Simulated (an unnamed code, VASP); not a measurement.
## InAs in VASP and in the unnamed code

POSCAR

```
InAs
1.0
    0.0000000000      2.7707712291      3.6020025978
    2.7707712291      0.0000000000      3.6020025978
    2.7707712291      2.7707712291      0.0000000000
In As
1 1
Direct
    0.0000000000      0.0000000000      0.0000000000
    0.7500000000      0.7500000000      0.7500000000
```

INCAR.step1

```
PREC = Accurate
ENCUT = 520
ISMEAR = 0
SIGMA = 0.03
LREAL = False
LASPH = True
NELM = 100
NBANDS = 16
GGA = PE
ALGO = Normal
EDIFF = 1E-4
LWAVE = True
LCHARG = False
```

File INCAR.step2:

```
PREC = Accurate
ENCUT = 520
EDIFF = 1E-7
ISMEAR = 0
SIGMA = 0.03
LREAL = False
LASPH = True
NELM = 100
ALGO = Normal
ISIF = 2
LWAVE = False
LCHARG = True
METAGGA = R2SCAN
LMIXTAU = True
LELF = True
LVHAR = True
NBANDS = 16
ISTART = 1
```

File KPOINTS:

```
regular mesh
0
Gamma
  10 10 10
```

Input for the unnamed code:

```yaml
crystal:
  lattice:
    - [0.0, 2.7707712291, 3.6020025978]
    - [2.7707712291, 0.0, 3.6020025978]
    - [2.7707712291, 2.7707712291, 0.0]
  atoms:
    - { symbol: In, position: [0.0, 0.0, 0.0] }
    - { symbol: As, position: [0.75, 0.75, 0.75] }
basis:
  ecutwfc: 500
kpoints:
  mp_grid: { grid: [10, 10, 10] }
hamiltonian:
  xc: r2scan
scf:
  occupations: { method: gaussian, width: 0.03 }
output:
  forces: true
  stress: true
  eigenvalues: true
```

Alike in both runs: task single point; functional r2SCAN; k mesh 10 × 10 × 10; occupations gaussian, width 0.03 eV; no spin polarisation.

|  | VASP | unnamed code |
| --- | --- | --- |
| version | VASP 6.6.1 | unnamed code |
| potentials or method | VASP PAW PBE potentials, release 64 (In_d, As) | scalar-relativistic, plane waves, PAW |
| plane-wave cutoff (eV) | 520 | 500 |
| valence electrons in the cell | 18 | 28 |

|  | VASP | unnamed code | unnamed code less VASP |
| --- | --- | --- | --- |
| gap on the k mesh at the Fermi level (eV) | none | none | - |
| pressure (GPa) | 0.9 | 0.9 | -0.01 |
| traceless stress, the component that is largest in VASP (GPa) | -9.78 | -9.78 | -0.001 |

VASP's potentials were made for PBE, not for r2SCAN. A gap of «none» marks a metal or a gap that the smearing closes. The functional is the same, so the differences come from potentials, cutoffs and numerics. VASP's potentials hold 18 valence electrons a cell and the unnamed code's 28, so a difference there can come from the potentials and not from the codes.

Time and hardware:

- unnamed code: 6.8 s of wall time on 1 thread of an AMD EPYC 9R45 (Zen 5), started by `dft run input.yaml --threads 1 --pin off --max-ram 2560MiB --backend cpu --events-out ev --progress --plain --runs-dir out`.

Each time is that of a single run on a host shared with other jobs, which can slow it. A time includes anything else that the run computed. The unnamed code was a development build.
